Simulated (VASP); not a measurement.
Crystal: ZrGe2Pd3.

```
Zr Ge Pd
1.0
     3.93011    0.00000    0.00000
     0.00000    3.93011    0.00000
     0.00000    0.00000    7.13091
Zr Ge Pd
1 2 3
Direct
  0.50000 0.50000 0.00000
  0.50000 0.50000 0.71988
  0.50000 0.50000 0.28012
  0.00000 0.50000 0.67969
  0.50000 0.00000 0.32031
  0.00000 0.00000 0.50000
```

The cell was generated, and may not be a known phase.

| Item | Value |
| --- | --- |
| Program | VASP 6.6.1 |
| Task | relaxation of cell and atoms |
| Functional | PBE |
| Potentials or basis | VASP PAW PBE potentials, release 64 (Zr_sv, Ge_d, Pd) |
| Cutoff | 600 eV |
| k mesh | 4 × 4 × 3 |
| Occupations | gaussian, width 0.2 eV |
| Spin | no spin polarisation |

At the start: pressure 80.4 GPa; volume 18.36 Å³/atom.

Task: Where does the relaxation end?

Result: Over 36 steps the energy falls by 2890.5 meV/atom and the volume is 18.31 Å³/atom (-0.2 %); space group P-4m2 (No. 115, to 0.1 Å) before and after.

Step by step:
| step | energy change (eV) | largest force (eV/Å) | pressure (GPa) | volume (Å³) |
| --- | --- | --- | --- | --- |
| 1 | 0.0000 | 11.1813 | 80.42 | 110.14 |
| 2 | -3.9007 | 0.4820 | -7.91 | 330.89 |
| 3 | -11.9979 | 0.6465 | -4.93 | 182.88 |
| 4 | -12.1848 | 0.7746 | -3.06 | 175.75 |
| 5 | -12.2741 | 0.9713 | 0.53 | 165.58 |
| 6 | -12.2768 | 0.9461 | -0.01 | 166.85 |
| 7 | -12.9519 | 1.5349 | -2.49 | 169.15 |
| 8 | -13.1673 | 1.9808 | -3.14 | 170.43 |
| 9 | -13.4828 | 1.0433 | -0.30 | 161.39 |
| 10 | -13.4902 | 1.0251 | -0.76 | 162.42 |
| 11 | -13.7995 | 1.3106 | -0.37 | 158.10 |
| 12 | -13.9478 | 1.7871 | 0.85 | 152.37 |
| 13 | -14.2474 | 1.7441 | -0.26 | 151.66 |
| 14 | -14.8807 | 1.3999 | -2.82 | 149.22 |
| 15 | -14.9630 | 1.9581 | -2.32 | 142.95 |
| 16 | -15.1656 | 1.9044 | -3.79 | 146.69 |
| 17 | -15.3685 | 1.9641 | -2.61 | 142.17 |
| 18 | -15.4681 | 1.9820 | -0.69 | 137.04 |
| 19 | -15.6188 | 1.6325 | -0.83 | 136.04 |
| 20 | -15.8582 | 0.5669 | -0.24 | 133.06 |
| 21 | -15.9166 | 0.4100 | -0.25 | 132.36 |
| 22 | -16.0549 | 0.1573 | -0.21 | 130.10 |
| 23 | -16.1975 | 1.3389 | 0.71 | 124.90 |
| 24 | -16.2359 | 1.3855 | 0.45 | 124.67 |
| 25 | -16.3406 | 1.5130 | -0.30 | 123.88 |
| 26 | -16.4826 | 1.5563 | -1.04 | 121.83 |
| 27 | -16.2799 | 2.2670 | 0.65 | 115.99 |
| 28 | -16.4931 | 1.4328 | -1.04 | 120.80 |
| 29 | -16.5928 | 1.3409 | -0.93 | 119.76 |
| 30 | -16.8448 | 1.0448 | -0.36 | 116.49 |
| 31 | -17.0055 | 1.8312 | 3.26 | 109.41 |
| 32 | -17.1140 | 1.5389 | 1.14 | 110.13 |
| 33 | -17.1766 | 1.1679 | -1.52 | 111.00 |
| 34 | -17.2594 | 0.8736 | -0.24 | 109.92 |
| 35 | -17.3201 | 0.3408 | 2.44 | 107.92 |
| 36 | -17.3431 | 0.0438 | -0.03 | 109.88 |

Final structure:
```
Zr Ge Pd
1.0
     3.06388    0.00000    0.00000
     0.00000    3.06388    0.00000
     0.00000    0.00000   11.70528
Zr Ge Pd
1 2 3
Cartesian
  1.5319 1.5319 0.0000
  1.5319 1.5319 7.4242
  1.5319 1.5319 4.2811
  0.0000 1.5319 9.4925
  1.5319 0.0000 2.2128
  0.0000 0.0000 5.8526
```

Caveat: the k points lie up to 0.51 Å⁻¹ apart in the final cell, too coarse for converged energies and pressures of a metal; a cell axis changed by over 15 % at a fixed basis, so the end point is rough; the relaxation stopped at a loose force limit of 0.08 eV/Å, so its end isn't a converged minimum.

The PBE cell relaxation behind this (6 atoms in its input) needed 24 min (wall time) on one MPI rank of Intel Xeon 6975P-C (Granite Rapids). Launch command: `mpirun -np 1 vasp_std > vasp.out`. The host was shared, so the time is rough.
